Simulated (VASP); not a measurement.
A run of VASP 6.6.1:

INCAR

```
PREC = Accurate
ENCUT = 520
EDIFF = 1E-6
ISMEAR = -1
SIGMA = 0.05
LREAL = F
LASPH = T
NELM = 150
ALGO = Normal
ISIF = 2
LWAVE = F
LCHARG = T
MAGMOM = 1 0 0
LORBIT = 11
LSORBIT = T
GGA_COMPAT = F
LORBMOM = T
LMAXMIX = 6
GGA = PS
LVHAR = T
NBANDS = 35
```

The input KPOINTS:

```
regular mesh
0
Gamma
  8 8 8
```

Contents of POSCAR:

```
Yb
1.0
    0.0000000000      2.7431000000      2.7431000000
    2.7431000000      0.0000000000      2.7431000000
    2.7431000000      2.7431000000      0.0000000000
Yb
1
Direct
    0.0000000000      0.0000000000      0.0000000000
```

Potentials or basis: VASP PAW PBE potentials, release 64 (Yb).

Run with:

```bash
$ cat potpaw_PBE.64/Yb/POTCAR > POTCAR
$ mpirun -np 1 vasp_ncl > vasp.out
```

Hardware: 1 thread of Oxide Virtual Turin-like Processor, on a shared host.

Estimate the wall time of this run.

Wall time 45 min on 1 thread of Oxide Virtual Turin-like Processor, with other jobs on the host, peak memory 0.38 GiB. Counts: scf iterations 57, k points 78.
